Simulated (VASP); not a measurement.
# GaAs (P1) in VASP: single point with PBE

Aim: the single point of GaAs with PBE.

Program: VASP 6.6.1. These are calculated values, not measurements. Logs are shortened: lines on timing, memory, paths and dates and some standing lists are left out, and cuts for length are marked.

**1. The cell of the first run**

The typed cell holds 16 atoms: a = 7.464 Å, b = 7.464 Å, c = 6.333 Å, α = 90.00°, β = 90.00°, γ = 120.00°.

**2. Single point, PBE**

INCAR reads:

```
ALGO     = Normal         # electronic algorithm
EDIFF    = 1E-6           # SCF threshold, eV
ENCUT    = 520            # plane-wave cutoff, eV
GGA      = PE             # functional
ISIF     = 2              # what is computed and relaxed
ISMEAR   = -1             # smearing method
LASPH    = True           # aspherical terms in the spheres
LCHARG   = True           # write CHGCAR
LELF     = True           # ELF
LREAL    = Auto         
LVHAR    = True         
LWAVE    = False          # write WAVECAR
NBANDS   = 86             # bands
NELM     = 100            # most SCF steps
PREC     = Accurate       # precision mode
SIGMA    = 0.052          # smearing width, eV
```

KPOINTS reads:

```
k-points
0
Gamma
  3 3 3
```

POSCAR reads:

```
GaAs
1.0
    7.4643360432      0.0000000000      0.0000000000
   -3.7321680216      6.4643046358      0.0000000000
    0.0000000000      0.0000000000      6.3327909773
Ga As
8 8
Direct
    0.0078273343      0.0087214330      0.0004522493
    0.0009188061      0.0051423938      0.4964212480
   -0.0031271965      0.4981044647     -0.0010723550
   -0.0060473406      0.4947846954      0.4883050792
    0.4925013262     -0.0040610710      0.0005763651
    0.5053120564     -0.0010599748      0.4976151923
    0.5018092097      0.4980824979     -0.0068410595
    0.4946212576      0.5016128080      0.4970873050
    0.1668785640      0.3334958857      0.2515423303
    0.3304791499      0.1675675979      0.7520286106
    0.1587130265      0.8290846892      0.2554071350
    0.3298326990      0.6627343916      0.7529537951
    0.6735659524      0.3307288441      0.2492180787
    0.8394150315      0.1682994632      0.7549500713
    0.6716065567      0.8442835398      0.2549150929
    0.8399355182      0.6731987809      0.7540013585
```

Potentials or basis: VASP PAW PBE potentials, release 64 (Ga_d, As).

The run is started by

```
$ cat potpaw_PBE.64/Ga_d/POTCAR potpaw_PBE.64/As/POTCAR > POTCAR
$ mpirun -np 1 vasp_std > vasp.out
```

OUTCAR:

```text
EDIFF = 1E-6
   ENCUT = 520
   GGA = PE
   ISIF = 2
   ISMEAR = -1
   LASPH = True
   LREAL = Auto
   NELM = 100
   PREC = Accurate

 ion  position               nearest neighbor table
   1  0.008  0.009  0.000-  10 2.61  14 2.63   9 2.63  16 2.67  11 2.68  15 2.71
   2  0.001  0.005  0.496-  15 2.62   9 2.63  11 2.64  14 2.66  10 2.68  16 2.70
   3  0.997  0.498  0.999-  13 2.62  14 2.63  16 2.65  12 2.66  11 2.69   9 2.69
   4  0.994  0.495  0.488-  13 2.57  11 2.62   9 2.63  14 2.70  16 2.73  12 2.74
   5  0.493  0.996  0.001-  12 2.66  10 2.67  13 2.68  15 2.68  11 2.69  14 2.73
   6  0.505  0.999  0.498-  15 2.58  13 2.66  14 2.71  12 2.71  11 2.72  10 2.74
[... 8 lines left out ...]
  15  0.672  0.844  0.255-   6 2.58   2 2.62   5 2.68   8 2.69   1 2.71   7 2.79
  16  0.840  0.673  0.754-   3 2.65   7 2.66   1 2.67   2 2.70   4 2.73   8 2.76

  LATTYP: Found a hexagonal cell.
 ALAT       =     7.4643360432
 C/A-ratio  =     0.8484064679

  Lattice vectors:

 A1 = (   7.4643360432,   0.0000000000,   0.0000000000)
 A2 = (  -3.7321680216,   6.4643046358,   0.0000000000)
 A3 = (   0.0000000000,   0.0000000000,   6.3327909773)

Analysis of symmetry for initial positions (statically):
=====================================================================
 Subroutine PRICEL returns:
 Original cell was already a primitive cell.

 Routine SETGRP: Setting up the symmetry group for a
 hexagonal supercell.

 Subroutine GETGRP returns: Found  1 space group operations
 (whereof  1 operations were pure point group operations)
 out of a pool of 24 trial point group operations.

The static configuration has the point symmetry C_1 .

Analysis of symmetry for dynamics (positions and initial velocities):
=====================================================================
 Subroutine PRICEL returns:
 Original cell was already a primitive cell.

 Routine SETGRP: Setting up the symmetry group for a
 hexagonal supercell.

 Subroutine GETGRP returns: Found  1 space group operations
 (whereof  1 operations were pure point group operations)
 out of a pool of 24 trial point group operations.

The dynamic configuration has the point symmetry C_1 .

 Subroutine INISYM returns: Found  1 space group operations
 (whereof  1 operations are pure point group operations),
 and found     1 'primitive' translations

----------------------------------------------------------------------------------------

                                     Primitive cell

  volume of cell :     305.5682

  direct lattice vectors                    reciprocal lattice vectors
     7.464336043  0.000000000  0.000000000     0.133970389  0.077347840  0.000000000
    -3.732168022  6.464304636  0.000000000     0.000000000  0.154695680  0.000000000
     0.000000000  0.000000000  6.332790977     0.000000000  0.000000000  0.157908259

  length of vectors
     7.464336043  7.464336043  6.332790977     0.154695680  0.154695680  0.157908259

  position of ions in fractional coordinates (direct lattice)
     0.007827334  0.008721433  0.000452249
     0.000918806  0.005142394  0.496421248
     0.996872803  0.498104465  0.998927645
     0.993952659  0.494784695  0.488305079
     0.492501326  0.995938929  0.000576365
     0.505312056  0.998940025  0.497615192
[... 8 lines left out ...]
     0.671606557  0.844283540  0.254915093
     0.839935518  0.673198781  0.754001358

  ion indices of the primitive-cell ions
   primitive index   ion index
                 1           1
                 2           2
                 3           3
                 4           4
                 5           5
                 6           6
[... 8 lines left out ...]
                15          15
                16          16

----------------------------------------------------------------------------------------

 KPOINTS: k-points

Automatic generation of k-mesh.
 Grid dimensions read from file:
 generate k-points for:    3    3    3

 Generating k-lattice:

  Cartesian coordinates                     Fractional coordinates (reciprocal lattice)
     0.044656796  0.025782613  0.000000000     0.333333333  0.000000000  0.000000000
     0.000000000  0.051565227  0.000000000     0.000000000  0.333333333  0.000000000
     0.000000000  0.000000000  0.052636086     0.000000000  0.000000000  0.333333333

  Length of vectors
     0.051565227  0.051565227  0.052636086

  Shift w.r.t. Gamma in fractional coordinates (k-lattice)
     0.000000000  0.000000000  0.000000000

 Subroutine IBZKPT returns following result:
 ===========================================

 Found     14 irreducible k-points:

 Following reciprocal coordinates:
            Coordinates               Weight
  0.000000  0.000000  0.000000      1.000000
  0.333333  0.000000  0.000000      2.000000
  0.000000  0.333333  0.000000      2.000000
 -0.333333  0.333333  0.000000      2.000000
  0.333333  0.333333  0.000000      2.000000
  0.000000  0.000000  0.333333      2.000000
  0.333333  0.000000  0.333333      2.000000
  0.000000  0.333333  0.333333      2.000000
 -0.333333  0.333333  0.333333      2.000000
 -0.333333  0.000000  0.333333      2.000000
  0.000000 -0.333333  0.333333      2.000000
  0.333333 -0.333333  0.333333      2.000000
  0.333333  0.333333  0.333333      2.000000
 -0.333333 -0.333333  0.333333      2.000000
   k-points           NKPTS =     14   k-points in BZ     NKDIM =     14   number of bands    NBANDS=     86
   number of dos      NEDOS =    301   number of ions     NIONS =     16
   total plane-waves  NPLWV = 150528
   dimension x,y,z NGX =    56 NGY =   56 NGZ =   48
   dimension x,y,z NGXF=   112 NGYF=  112 NGZF=   96
   ions per type =               8   8
   NGX,Y,Z   is equivalent  to a cutoff of  12.47, 12.47, 12.60 a.u.
   NGXF,Y,Z  is equivalent  to a cutoff of  24.94, 24.94, 25.20 a.u.
 SYSTEM =  unknown system
   PREC   = accura    normal or accurate (medium, high low for compatibility)
   ISTART =      0    job   : 0-new  1-cont  2-samecut
   ICHARG =      2    charge: 1-file 2-atom 10-const
   ISPIN  =      1    spin polarized calculation?
   LNONCOLLINEAR =      F non collinear calculations
   LSORBIT =      F    spin-orbit coupling
   LASPH  =      T    aspherical Exc in radial PAW
   ENCUT  =  520.0 eV  38.22 Ry    6.18 a.u.  13.88 13.88 11.77*2*pi/ulx,y,z
   NELM   =    100;   NELMIN=  2; NELMDL= -5     # of ELM steps
   EDIFF  = 0.1E-05   stopping-criterion for ELM
   LREAL  =      T    real-space projection
   EDIFFG = 0.1E-04   stopping-criterion for IOM
   NSW    =      0    number of steps for IOM
   IBRION =     -1    ionic relax: 0-MD 1-quasi-New 2-CG
   NFREE  =      0    steps in history (QN), initial steepest desc. (CG)
   ISIF   =      2    stress and relaxation
   ISYM   =      2    0-nonsym 1-usesym 2-fastsym
   POTIM  = 0.5000    time-step for ionic-motion
   TEBEG  =    0.0;   TEEND  =   0.0 temperature during run
   PSTRESS=    0.0 pullay stress
   NELECT =     144.0000    total number of electrons
   NUPDOWN=      -1.0000    fix difference up-down
   EMIN   =  10.00;   EMAX   =-10.00  energy-range for DOS
   EFERMI =   0.00;   METHOD = LEGACY
   ISMEAR =    -1;   SIGMA  =   0.05  broadening in eV -4-tet -1-fermi 0-gaus
   EFERMI_NEDOS =   21; number of points for ismear=-14 and -15
   IALGO  =     38    algorithm
   IMIX   =      4    mixing-type and parameters
     AMIX     =   0.40;   BMIX     =  1.00
     AMIX_MAG =   1.60;   BMIX_MAG =  1.00
  volume/ion in A,a.u.               =      19.10       128.88
  Fermi-wavevector in a.u.,A,eV,Ry     =   1.273971  2.407456 22.082291  1.623003
  Thomas-Fermi vector in A             =   2.406765
   LORBIT       =      0    0 simple, 1 ext, 2 COOP (PROOUT), +10 PAW based schemes
   GGA     = PE    functional components
   LHFCALC =     F    Hartree Fock is set to
   AEXX    =    0.0000 exact exchange contribution
   IVDW    =     0    specifies the selected vdW correction
   LEPSILON=     F    determine dielectric tensor
   LRPA    =     F    only Hartree local field effects (RPA)
 non-spin polarized calculation
  energy-cutoff  :      520.00
  volume of cell :      305.57
 maximum number of plane-waves:      8253
   NGX = 27   NGY = 27   NGZ = 23

 number of electron     143.9999990 magnetization

 Free energy of the ion-electron system (eV)
  ---------------------------------------------------
  ext. energy  EPLUGINS =         0.00000000
  ---------------------------------------------------
  free energy    TOTEN  =       -60.58360431 eV

  energy without entropy =      -60.54262470  energy(sigma->0) =      -60.56311450

 E-fermi :   5.4603     XC(G=0): -10.7020

 val. band max:        5.4114706939   @ k =   0.0000   0.0000   0.0000
 cond. band min:       5.5765016469   @ k =   0.0000   0.0000   0.3333
 fundamental gap:      0.1650309531
 Fermi energy:         5.4602936405

 k-point     1 :       0.0000    0.0000    0.0000
  band No.  band energies     occupation
      1      -9.4707      2.00000
      2      -9.4668      2.00000
      3      -9.4615      2.00000
      4      -9.3401      2.00000
      5      -9.3290      2.00000
      6      -9.3178      2.00000
[... 76 lines left out ...]
     83       8.1684      0.00000
     84       8.5784      0.00000

 k-point     2 :       0.3333    0.0000    0.0000
  band No.  band energies     occupation
      1      -9.4490      2.00000
      2      -9.4336      2.00000
      3      -9.4291      2.00000
      4      -9.3484      2.00000
      5      -9.3451      2.00000
      6      -9.3378      2.00000
[... 1033 lines left out ...]
     83       9.7661      0.00000
     84       9.8228      0.00000

 k-point    14 :      -0.3333   -0.3333    0.3333
  band No.  band energies     occupation
      1      -9.3853      2.00000
      2      -9.3814      2.00000
      3      -9.3751      2.00000
      4      -9.3590      2.00000
      5      -9.3584      2.00000
      6      -9.3174      2.00000
[... 76 lines left out ...]
     83       9.7799      0.00000
     84       9.8013      0.00000
 [bands above 84 left out]

------------------------ aborting loop because EDIFF is reached ----------------------------------------

  FORCE on cell =-STRESS in cart. coord.  units (eV):
  Direction    XX          YY          ZZ          XY          YZ          ZX
  --------------------------------------------------------------------------------------
  -------------------------------------------------------------------------------------
  Total        4.6772586      4.6515929     10.9028599      0.0822042      0.1573786     -0.0117697
  in kB       24.5241415     24.3895692     57.1666659      0.4310189      0.8251788     -0.0617116
  external PRESSURE =      35.3601256 kB  Pullay stress =       0.0000000 kB

 VOLUME and BASIS-vectors are now :
 -----------------------------------------------------------------------------
  energy-cutoff  :      520.00
  volume of cell :      305.57
      direct lattice vectors                 reciprocal lattice vectors
     7.464336043  0.000000000  0.000000000     0.133970389  0.077347840  0.000000000
    -3.732168022  6.464304636  0.000000000     0.000000000  0.154695680  0.000000000
     0.000000000  0.000000000  6.332790977     0.000000000  0.000000000  0.157908259

 POSITION                                       TOTAL-FORCE (eV/Angst)
 -----------------------------------------------------------------------------------
      0.02588      0.05638      0.00286        -0.078690     -0.202600      0.034602
     -0.01233      0.03324      3.14373         0.047753     -0.068154      0.144634
      5.58198      3.21990      6.32600         0.070852      0.088754     -0.120624
      5.57258      3.19844      3.09233         0.095160      0.093692      0.449818
     -0.04082      6.43805      0.00365         0.055585     -0.014183     -0.077637
      0.04361      6.45745      3.15129        -0.251383      0.020970      0.220563
[... 8 lines left out ...]
      1.86209      5.45771      1.61432         0.052538     -0.387172     -0.213511
      3.75707      4.35176      4.77493        -0.169737     -0.128634     -0.125335
 -----------------------------------------------------------------------------------
    total drift:                                0.000879     -0.003346      0.004275

  FREE ENERGIE OF THE ION-ELECTRON SYSTEM (eV)
  ---------------------------------------------------
  free  energy   TOTEN  =       -60.5836043102 eV

  energy  without entropy=      -60.5426246958  energy(sigma->0) =      -60.56311450
```

It took 11 min on 1 thread of Intel Xeon Platinum 8488C (Sapphire Rapids), shared host; peak memory 0.5 GiB.

What came out:

- Free energy: -60.5836 eV
- Pressure: 3.5 GPa
- Largest force: 0.543 eV/Å
- Band gap on the k mesh: zero (band 72 reaches 5.90 eV, above the bottom of band 73 at 4.86 eV)

Forces on the atoms (eV/Å):
```
Ga  -0.079 -0.203  0.035
Ga   0.048 -0.068  0.145
Ga   0.071  0.089 -0.121
Ga   0.095  0.094  0.450
Ga   0.056 -0.014 -0.078
Ga  -0.251  0.021  0.221
Ga   0.047  0.168  0.188
Ga   0.272  0.061 -0.053
As   0.161  0.158 -0.101
As   0.318 -0.030 -0.178
As   0.206  0.185 -0.054
As  -0.055  0.107 -0.029
As  -0.542 -0.031 -0.010
As  -0.230 -0.020 -0.076
As   0.053 -0.387 -0.214
As  -0.170 -0.129 -0.125
```

Stress tensor (GPa, compression positive):
```
 2.45  0.04 -0.01
 0.04  2.44  0.08
-0.01  0.08  5.72
```
